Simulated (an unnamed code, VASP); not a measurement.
**ZnS in VASP and in the unnamed code**

```xyz
4
Lattice="3.8110 0.0000 0.0000 -1.9055 3.3004 0.0000 0.0000 0.0000 6.3587" Properties=species:S:1:pos:R:3 pbc="T T T"
Zn    0.0000    2.2003    0.0000
Zn    1.9055    1.1001    3.1793
S     0.0000    2.2003    2.4481
S     1.9055    1.1001    5.6274
```

Change from the starting cell: zz strain of +2 %, PAW files.

Alike in both runs: task electric field gradients; functional PBE; k mesh 8 × 8 × 5; occupations fermi-dirac, width 0.03 eV; no spin polarisation.

|  | VASP | unnamed code |
| --- | --- | --- |
| version | VASP 6.6.1 | unnamed code |
| potentials or method | VASP PAW PBE potentials, release 64 (Zn, S) | PAW with the unnamed code's default frozen-core files, scalar-relativistic |
| plane-wave cutoff (eV) | 400 | 420 |
| valence electrons in the cell | 36 | 36 |

The unnamed code gave:

* gap on the k mesh at the Fermi level (eV): 2.14
* pressure (GPa): 1.0
* traceless stress, the component that is largest in VASP (GPa): -2.70
* rms of the force components (eV/Å): 0.216
* size of Vzz on the site where it differs most (V/Å²): 25.8

Task: Which values does VASP return?

Result: gap on the k mesh at the Fermi level (eV): 2.14; pressure (GPa): 1.0; traceless stress, the component that is largest in VASP (GPa): -2.72; rms of the force components (eV/Å): 0.219; size of Vzz on the site where it differs most (V/Å²): 27.2.

Atom by atom the forces differ by 0.003 eV/Å (rms over components).

Cost of the runs:

- unnamed code: 4.4 s of wall time on 1 thread of an AMD EPYC 7B13 (Zen 3), started by `dft run input.yaml --threads 1 --pin off --max-ram 4096MiB --backend cpu --events-out ev --progress --plain --runs-dir out`.

Each run was timed once on a shared host, so it is rough. A time includes anything else that the run computed. The unnamed code was a development build.
